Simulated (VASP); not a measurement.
Here is a VASP 6.6.1 calculation.

INCAR

```
  ALGO = Normal
  EDIFF = 1E-6
  ENCUT = 520
  ISIF = 2
  ISMEAR = 1
  LASPH = True
  LCHARG = True
  LELF = True
  LREAL = False
  LVHAR = True
  LWAVE = False
  NBANDS = 34
  NELM = 100
  PREC = Accurate
  SIGMA = 0.025
```

KPOINTS

```
k-points
0
Gamma
  5 6 2
```

Contents of POSCAR:

```
CrBrO
1.0
    3.7428207141      0.0000000000      0.0000000000
    0.0000000000      3.1786676916      0.0000000000
    0.0000000000      0.0000000000      7.5561076212
Cr O Br
2 2 2
Direct
    0.2500000000      0.2500000000      0.0771137083
    0.7500000000      0.7500000000      0.9228862917
    0.2500000000      0.7500000000      0.9189886287
    0.7500000000      0.2500000000      0.0810113713
    0.2500000000      0.7500000000      0.3210058785
    0.7500000000      0.2500000000      0.6789941215
```

Potentials or basis: VASP PAW LDA potentials, release 64 (Cr_pv, O, Br).

The run is started by

```bash
$ cat potpaw_LDA.64/Cr_pv/POTCAR potpaw_LDA.64/O/POTCAR potpaw_LDA.64/Br/POTCAR > POTCAR
$ mpirun -np 1 vasp_std > vasp.out
```

**Question.** Predict the largest force.

**Answer.** 0.066 eV/Å.

**Question.** What does it give for the pressure?

**Answer.** 0.5 GPa.

**Question.** What does it give for the band gap on the k mesh?

**Answer.** Zero (bands 25 and 26 overlap by 0.25 eV).

Forces in eV/Å, atoms in the order of the input:
```
Cr   0.000  0.000  0.066
Cr   0.000  0.000 -0.066
O    0.000  0.000 -0.033
O    0.000  0.000  0.033
Br   0.000  0.000  0.020
Br   0.000  0.000 -0.020
```

Caveat: the k points lie up to 0.42 Å⁻¹ apart; the run has no spin polarisation; semilocal functionals often make such compounds metallic where correlation or magnetic order opens a gap, which also shifts bond lengths. With open d or f shells a metallic result of LDA can be an artefact of self-interaction; +U or a hybrid may open a gap.

Time and hardware: the LDA single point behind this (6 atoms in its input) took 68 s of wall time on one MPI rank of AMD EPYC 7R13 (Zen 3). The host was shared with other jobs, which can slow a run.
